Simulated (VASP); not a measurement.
# TaTc3 (Pm-3m) in VASP: further runs

Runs on TaTc3. Level: LDA. Tasks: single point, relaxation of cell and atoms.

Program: VASP 6.6.1. These are calculated values, not measurements. Logs are shortened: lines on timing, memory, paths and dates and some standing lists are left out, and cuts for length are marked.

## 1. The cell of the first run

It takes space group Pm-3m (No. 221, cubic). The conventional cell has a = 3.887 Å, b = 3.887 Å, c = 3.887 Å, α = 90.00°, β = 90.00°, γ = 90.00°. Tc (site symmetry 4/mmm) has 8 Tc at 2.75 Å and 4 Ta at 2.75 Å within 3.6 Å. Within 3.6 Å of Ta (site symmetry m-3m) lie 12 Tc at 2.75 Å.

## 2. Single point, LDA

INCAR reads:

```
ALGO = Normal ; EDIFF = 1E-6
ENCUT = 520 ; ISIF = 2
ISMEAR = -1 ; LASPH = True
LCHARG = False ; LREAL = False
LWAVE = False ; NBANDS = 33
NELM = 60 ; PREC = Accurate
SIGMA = 0.1
```

KPOINTS reads:

```
k-points
0
Gamma
  6 6 6
```

POSCAR reads:

```
TaTc3
1.0
    3.8867906048      0.0000000000      0.0000000000
    0.0000000000      3.8867906048      0.0000000000
    0.0000000000      0.0000000000      3.8867906048
Tc Ta
3 1
Direct
    0.0000000000      0.0000000000      0.0000000000
    0.0000000000      0.5000000000      0.5000000000
    0.5000000000      0.0000000000      0.5000000000
    0.5000000000      0.5000000000      0.0000000000
```

Potentials or basis: VASP PAW LDA potentials, release 64 (Tc_pv, Ta_pv).

Run with:

```bash
cat potpaw_LDA.64/Tc_pv/POTCAR potpaw_LDA.64/Ta_pv/POTCAR > POTCAR
mpirun -np 1 vasp_std > vasp.out
```

OUTCAR:

```text
EDIFF = 1E-6
   ENCUT = 520
   ISIF = 2
   ISMEAR = -1
   LASPH = True
   LREAL = False
   NELM = 60
   PREC = Accurate

 ion  position               nearest neighbor table
   1  0.000  0.000  0.000-   2 2.75   3 2.75   4 2.75   2 2.75   3 2.75   2 2.75   4 2.75   2 2.75
                             3 2.75   4 2.75   3 2.75   4 2.75
   2  0.000  0.500  0.500-   1 2.75   3 2.75   4 2.75   1 2.75   4 2.75   1 2.75   3 2.75   1 2.75
                             3 2.75   4 2.75   4 2.75   3 2.75
   3  0.500  0.000  0.500-   1 2.75   2 2.75   4 2.75   1 2.75   4 2.75   2 2.75   4 2.75   4 2.75
                             1 2.75   2 2.75   1 2.75   2 2.75
   4  0.500  0.500  0.000-   1 2.75   2 2.75   3 2.75   2 2.75   3 2.75   1 2.75   3 2.75   3 2.75
                             1 2.75   2 2.75   2 2.75   1 2.75

  LATTYP: Found a simple cubic cell.
 ALAT       =     3.8867906048

  Lattice vectors:

 A1 = (   3.8867906048,   0.0000000000,   0.0000000000)
 A2 = (   0.0000000000,   3.8867906048,   0.0000000000)
 A3 = (   0.0000000000,   0.0000000000,   3.8867906048)

Analysis of symmetry for initial positions (statically):
=====================================================================
 Subroutine PRICEL returns:
 Original cell was already a primitive cell.

 Routine SETGRP: Setting up the symmetry group for a
 simple cubic supercell.

 Subroutine GETGRP returns: Found 48 space group operations
 (whereof 16 operations were pure point group operations)
 out of a pool of 48 trial point group operations.

The static configuration has the point symmetry D_4h.
 The point group associated with its full space group is O_h .

Analysis of symmetry for dynamics (positions and initial velocities):
=====================================================================
 Subroutine PRICEL returns:
 Original cell was already a primitive cell.

 Routine SETGRP: Setting up the symmetry group for a
 simple cubic supercell.

 Subroutine GETGRP returns: Found 48 space group operations
 (whereof 16 operations were pure point group operations)
 out of a pool of 48 trial point group operations.

The dynamic configuration has the point symmetry D_4h.
 The point group associated with its full space group is O_h .

 Subroutine INISYM returns: Found 48 space group operations
 (whereof 16 operations are pure point group operations),
 and found     1 'primitive' translations

----------------------------------------------------------------------------------------

                                     Primitive cell

  volume of cell :      58.7183

[... 89 lines left out ...]
   EDIFFG = 0.1E-04   stopping-criterion for IOM
   NSW    =      0    number of steps for IOM
   IBRION =     -1    ionic relax: 0-MD 1-quasi-New 2-CG
   NFREE  =      0    steps in history (QN), initial steepest desc. (CG)
   ISIF   =      2    stress and relaxation
   ISYM   =      2    0-nonsym 1-usesym 2-fastsym
   POTIM  = 0.5000    time-step for ionic-motion
   TEBEG  =    0.0;   TEEND  =   0.0 temperature during run
   PSTRESS=    0.0 pullay stress
   NELECT =      50.0000    total number of electrons
   NUPDOWN=      -1.0000    fix difference up-down
   EMIN   =  10.00;   EMAX   =-10.00  energy-range for DOS
   EFERMI =   0.00;   METHOD = LEGACY
   ISMEAR =    -1;   SIGMA  =   0.10  broadening in eV -4-tet -1-fermi 0-gaus
   EFERMI_NEDOS =   21; number of points for ismear=-14 and -15
   IALGO  =     38    algorithm
   IMIX   =      4    mixing-type and parameters
     AMIX     =   0.40;   BMIX     =  1.00
     AMIX_MAG =   1.60;   BMIX_MAG =  1.00
  volume/ion in A,a.u.               =      14.68        99.06
  Fermi-wavevector in a.u.,A,eV,Ry     =   1.551697  2.932283 32.759628  2.407765
  Thomas-Fermi vector in A             =   2.656179
   LORBIT       =      0    0 simple, 1 ext, 2 COOP (PROOUT), +10 PAW based schemes
   GGA     = CA    functional components
   LHFCALC =     F    Hartree Fock is set to
   AEXX    =    0.0000 exact exchange contribution
   IVDW    =     0    specifies the selected vdW correction
   LEPSILON=     F    determine dielectric tensor
   LRPA    =     F    only Hartree local field effects (RPA)
 non-spin polarized calculation
  energy-cutoff  :      520.00
  volume of cell :       58.72
 maximum number of plane-waves:      1602
 NGX is ok and might be reduce to    30

 number of electron      49.9999988 magnetization

 Free energy of the ion-electron system (eV)
  ---------------------------------------------------
  ext. energy  EPLUGINS =         0.00000000
  ---------------------------------------------------
  free energy    TOTEN  =       -47.87131355 eV

  energy without entropy =      -47.73173389  energy(sigma->0) =      -47.80152372

 E-fermi :  11.0165     XC(G=0): -13.8728

 val. band max:       10.9648492693   @ k =   0.3333   0.3333   0.0000
 cond. band min:      11.0328182606   @ k =   0.3333   0.3333   0.0000
 fundamental gap:      0.0679689913
 Fermi energy:        11.0165036421

 k-point     1 :       0.0000    0.0000    0.0000
  band No.  band energies     occupation
      1     -27.8482      2.00000
      2     -27.8482      2.00000
      3     -27.8482      2.00000
      4     -27.2954      2.00000
      5     -27.2954      2.00000
      6     -27.2954      2.00000
[... 709 lines left out ...]
     32      15.7155      0.00000
     33      15.7155      0.00000

------------------------ aborting loop because EDIFF is reached ----------------------------------------

  FORCE on cell =-STRESS in cart. coord.  units (eV):
  Direction    XX          YY          ZZ          XY          YZ          ZX
  --------------------------------------------------------------------------------------
  -------------------------------------------------------------------------------------
  Total        0.1799452      0.1799452      0.1799452     -0.0000000     -0.0000000      0.0000000
  in kB        4.9099528      4.9099528      4.9099528     -0.0000000     -0.0000000      0.0000000
  external PRESSURE =       4.9099528 kB  Pullay stress =       0.0000000 kB

 VOLUME and BASIS-vectors are now :
 -----------------------------------------------------------------------------
  energy-cutoff  :      520.00
  volume of cell :       58.72
      direct lattice vectors                 reciprocal lattice vectors
     3.886790605  0.000000000  0.000000000     0.257281676  0.000000000  0.000000000
     0.000000000  3.886790605  0.000000000     0.000000000  0.257281676  0.000000000
     0.000000000  0.000000000  3.886790605     0.000000000  0.000000000  0.257281676

 POSITION                                       TOTAL-FORCE (eV/Angst)
 -----------------------------------------------------------------------------------
      0.00000      0.00000      0.00000         0.000000      0.000000      0.000000
      0.00000      1.94340      1.94340         0.000000      0.000000      0.000000
      1.94340      0.00000      1.94340         0.000000      0.000000      0.000000
      1.94340      1.94340      0.00000         0.000000      0.000000      0.000000
 -----------------------------------------------------------------------------------
    total drift:                                0.000000      0.000000     -0.000000

  FREE ENERGIE OF THE ION-ELECTRON SYSTEM (eV)
  ---------------------------------------------------
  free  energy   TOTEN  =       -47.8713135493 eV

  energy  without entropy=      -47.7317338936  energy(sigma->0) =      -47.80152372
```

OSZICAR:

```text
N       E                     dE             d eps       ncg     rms          rms(c)
DAV:   1     0.648079229870E+03    0.64808E+03   -0.29348E+04  1360   0.159E+03
DAV:   2    -0.260223590139E+02   -0.67410E+03   -0.65491E+03  1462   0.487E+02
DAV:   3    -0.501822320767E+02   -0.24160E+02   -0.23315E+02  1605   0.102E+02
DAV:   4    -0.506047491615E+02   -0.42252E+00   -0.41848E+00  1494   0.134E+01
DAV:   5    -0.506115285820E+02   -0.67794E-02   -0.67706E-02  1588   0.152E+00    0.303E+01
DAV:   6    -0.484201885890E+02    0.21913E+01   -0.66636E+00  1474   0.176E+01    0.109E+01
DAV:   7    -0.480785573709E+02    0.34163E+00   -0.23519E+00  1614   0.747E+00    0.539E+00
DAV:   8    -0.478824682202E+02    0.19609E+00   -0.79147E-01  1543   0.536E+00    0.107E+00
DAV:   9    -0.478718703470E+02    0.10598E-01   -0.32335E-02  1555   0.125E+00    0.162E-01
DAV:  10    -0.478713079047E+02    0.56244E-03   -0.24326E-03  1591   0.303E-01    0.580E-02
DAV:  11    -0.478713268429E+02   -0.18938E-04   -0.17971E-04  1638   0.759E-02    0.412E-02
DAV:  12    -0.478713149072E+02    0.11936E-04   -0.83117E-05  1381   0.483E-02    0.209E-02
DAV:  13    -0.478713136314E+02    0.12758E-05   -0.41815E-06  1322   0.130E-02    0.410E-03
DAV:  14    -0.478713135493E+02    0.82104E-07   -0.47679E-07   779   0.416E-03
   1 F= -.47871314E+02 E0= -.47801524E+02  d E =-.139580E+00
```

Run time: 22 s. Hardware: 1 thread of Intel Xeon 6975P-C (Granite Rapids), shared host; peak memory 0.17 GiB.

What came out:

| Quantity | Value |
| --- | --- |
| Free energy | -47.8713 eV |
| Pressure | 0.5 GPa |
| Band gap on the k mesh | zero (bands 25 and 26 overlap by 3.55 eV) |

Levels at points of the mesh, in eV from the Fermi level:
```
           k point  band 21  band 22  band 23  band 24  band 25  band 26  band 27  band 28
(0.00, 0.00, 0.00)    -1.24    -1.24     1.37     1.37     2.94     3.59     3.59     3.59
(0.50, 0.00, 0.00)    -2.19    -2.19    -0.60    -0.32     0.35     0.35     0.39     1.80
(0.50, 0.50, 0.00)    -2.28    -2.28    -2.26    -1.64    -0.34    -0.30    -0.30     0.76
(0.50, 0.50, 0.50)    -1.41    -1.41    -0.97    -0.97     1.31     1.60     1.60     1.60
```

Caveat: spin-orbit coupling is left out, which moves the levels of the heavy elements.

## 3. Single point, LDA

INCAR reads:

```
PREC = Accurate
ENCUT = 520
EDIFF = 1E-6
ISMEAR = -1
SIGMA = 0.1
LREAL = False
LASPH = True
NELM = 100
ALGO = Normal
ISIF = 2
LWAVE = False
LCHARG = True
GGA = CA
LELF = True
LVHAR = True
NBANDS = 33
```

KPOINTS reads:

```
regular mesh
0
Gamma
  6 6 6
```

POSCAR is that of step 2.

Potentials or basis: VASP PAW LDA potentials, release 64 (Tc_pv, Ta_pv).

Run with:

```bash
cat potpaw_LDA.64/Tc_pv/POTCAR potpaw_LDA.64/Ta_pv/POTCAR > POTCAR
mpirun -np 1 vasp_std > vasp.out
```

Run time: 24 s. Hardware: 1 thread of Intel Xeon 6975P-C (Granite Rapids), shared host; peak memory 0.17 GiB.

It converged, with:

| Item | Value |
| --- | --- |
| Free energy | -47.8713 eV |
| Pressure | 0.5 GPa |
| Band gap on the k mesh | zero (bands 25 and 26 overlap by 3.55 eV) |

Levels at points of the mesh, in eV from the Fermi level:
| k point | band 21 | band 22 | band 23 | band 24 | band 25 | band 26 | band 27 | band 28 |
| --- | --- | --- | --- | --- | --- | --- | --- | --- |
| (0.00, 0.00, 0.00) | -1.24 | -1.24 | 1.37 | 1.37 | 2.94 | 3.59 | 3.59 | 3.59 |
| (0.50, 0.00, 0.00) | -2.19 | -2.19 | -0.60 | -0.32 | 0.35 | 0.35 | 0.39 | 1.80 |
| (0.50, 0.50, 0.00) | -2.28 | -2.28 | -2.26 | -1.64 | -0.34 | -0.30 | -0.30 | 0.76 |
| (0.50, 0.50, 0.50) | -1.41 | -1.41 | -0.97 | -0.97 | 1.31 | 1.60 | 1.60 | 1.60 |

Caveat: spin-orbit coupling is left out, which moves the levels of the heavy elements.

## 4. Relaxation of cell and atoms, LDA

INCAR reads:

```
SYSTEM = TaTc3
PREC = Accurate
ENCUT = 600
EDIFF = 1E-6
ISMEAR = -1
SIGMA = 0.1
LREAL = .FALSE.
LASPH = .TRUE.
NELM = 60
ALGO = Normal
ISIF = 3
LWAVE = .FALSE.
LCHARG = .FALSE.
IBRION = 2
NSW = 50
EDIFFG = -0.01
```

KPOINTS reads:

```
Automatic mesh
0
G
  6 6 6
  0 0 0
```

POSCAR is that of step 3.

Run with:

```bash
cat potpaw_LDA.64/Tc_pv/POTCAR potpaw_LDA.64/Ta_pv/POTCAR > POTCAR
mpirun -np 1 vasp_std > vasp.out
```

Run time: 32 s. Hardware: 1 thread of Intel Xeon 6975P-C (Granite Rapids), shared host; peak memory 0.18 GiB.

It converged, with:

| Item | Value |
| --- | --- |
| Free energy | -47.8726 eV |
| Relaxed volume | 14.71 Å³/atom |
| Relaxed cell | a = 3.889 Å, b = 3.889 Å, c = 3.889 Å, α = 90.00°, β = 90.00°, γ = 90.00° |
| Space group after relaxing (to 0.1 Å) | Pm-3m (No. 221) |
| Energy gained by relaxing | 0.1 meV/atom |
| Ionic steps | 3 |
| Pressure after relaxing | 0.0 GPa |
| Band gap on the k mesh | zero (bands 25 and 26 overlap by 3.54 eV) |

Step by step:
| step | energy change (eV) | largest force (eV/Å) | pressure (GPa) | volume (Å³) |
| --- | --- | --- | --- | --- |
| 1 | 0.0000 | 0.0000 | 0.60 | 58.72 |
| 2 | 0.0017 | 0.0000 | -1.75 | 59.19 |
| 3 | -0.0002 | 0.0000 | -0.04 | 58.84 |

Final structure:
```
Tc Ta
1.0
     3.88940    0.00000    0.00000
     0.00000    3.88940    0.00000
     0.00000    0.00000    3.88940
Tc Ta
3 1
Direct
  0.00000 0.00000 0.00000
  0.00000 0.50000 0.50000
  0.50000 0.00000 0.50000
  0.50000 0.50000 0.00000
```

Levels at points of the mesh, in eV from the Fermi level:
```csv
k point,band 20,band 21,band 22,band 23,band 24,band 25,band 26,band 27,band 28,band 29
"(0.00, 0.00, 0.00)",-1.24,-1.24,-1.24,1.37,1.37,2.93,3.57,3.57,3.57,4.12
"(0.50, 0.00, 0.00)",-2.47,-2.18,-2.18,-0.60,-0.32,0.35,0.35,0.39,1.80,1.80
"(0.50, 0.50, 0.00)",-2.37,-2.27,-2.27,-2.25,-1.63,-0.34,-0.30,-0.30,0.76,0.82
"(0.50, 0.50, 0.50)",-1.40,-1.40,-1.40,-0.96,-0.96,1.30,1.59,1.59,1.59,3.00
```

Caveat: spin-orbit coupling is left out, which moves the levels of the heavy elements.

The gap in the log of VASP goes by the Fermi energy; the results here count the filled bands.